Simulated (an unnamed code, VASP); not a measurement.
## AlH5 in VASP and in the unnamed code

Contents of INCAR:

```
SYSTEM = AlH5
PREC = Accurate ; ENCUT = 600
EDIFF = 1E-6 ; ISMEAR = 0
SIGMA = 0.1 ; LREAL = .False.
LASPH = .True. ; NELM = 100
ALGO = Normal ; ISIF = 3
LWAVE = .False. ; LCHARG = .False.
GGA = PE ; IBRION = 2
NSW = 90 ; EDIFFG = -0.04
```

File KPOINTS:

```
regular mesh
0
Gamma
  4 4 4
  0 0 0
```

POSCAR

```
AlH5
1.0
    3.8301923900      0.0000000000      0.0000000000
    0.0000000000      3.8301923900      0.0000000000
    0.0000000000      0.0000000000      3.8301923900
Al H
1 5
Direct
    0.5000000000      0.5000000000      0.5000000000
    0.2169226100      0.2169226100      0.2169226100
    0.7830773900      0.7830773900      0.2169226100
    0.7830773900      0.2169226100      0.7830773900
    0.2169226100      0.7830773900      0.7830773900
    0.0000000000      0.0000000000      0.0000000000
```

Input for the unnamed code:

```yaml
crystal:
  lattice:
    - [3.83019239, 0.0, 0.0]
    - [0.0, 3.83019239, 0.0]
    - [0.0, 0.0, 3.83019239]
  atoms:
    - { symbol: Al, position: [0.5, 0.5, 0.5] }
    - { symbol: H, position: [0.21692261, 0.21692261, 0.21692261] }
    - { symbol: H, position: [0.78307739, 0.78307739, 0.21692261] }
    - { symbol: H, position: [0.78307739, 0.21692261, 0.78307739] }
    - { symbol: H, position: [0.21692261, 0.78307739, 0.78307739] }
    - { symbol: H, position: [0.0, 0.0, 0.0] }
basis:
  ecutwfc: 420
kpoints:
  mp_grid: { grid: [4, 4, 4] }
hamiltonian:
  xc: pbe
scf:
  occupations: { method: gaussian, width: 0.1 }
  lower_state_search: "off"
output:
  forces: true
  stress: true
  eigenvalues: true
relax:
  adjacent_minimum: "off"
  f_tol: 0.04
  max_steps: 70
  cell: { stress_tol: 0.4 }
```

Alike in both runs: task relaxation of cell and atoms; functional PBE; k mesh 4 × 4 × 4; occupations gaussian, width 0.1 eV; no spin polarisation.

```csv
,VASP,unnamed code
version,VASP 6.6.1,unnamed code
potentials or method,"VASP PAW PBE potentials, release 64 (Al, H), cutoff 600 eV","scalar-relativistic, plane waves, PAW"
valence electrons in the cell,8,8
```

The unnamed code gave:

| Item | Value |
| --- | --- |
| gap on the k mesh at the Fermi level, each at its own relaxed structure (eV) | none |
| relaxed volume (Å³/atom) | 6.88 |
| relaxed length of the cell vector where the two differ most in proportion (Å) | 3.455 |

Q: What did VASP give for the same quantities?

A: gap on the k mesh at the Fermi level, each at its own relaxed structure (eV): none; relaxed volume (Å³/atom): 6.94; relaxed length of the cell vector where the two differ most in proportion (Å): 3.467.

A gap of «none» marks a metal or a gap that the smearing closes.

The k mesh is coarse, so the values compare programs but aren't converged. Noted on VASP's run: the volume moved by over 15 %.

Cost of the runs:

- unnamed code: 4.7 s of wall time on 1 thread of an Intel Xeon at 2.7 GHz, started by `dft run input.yaml --threads 1 --pin off --max-ram 2560MiB --backend cpu --events-out ev --progress --plain --runs-dir out`.

Each time is that of a single run on a shared host, so it is rough. The unnamed code's time covers its whole relaxation, of 4 steps. The unnamed code was a development build. These times show the scale of the cost.
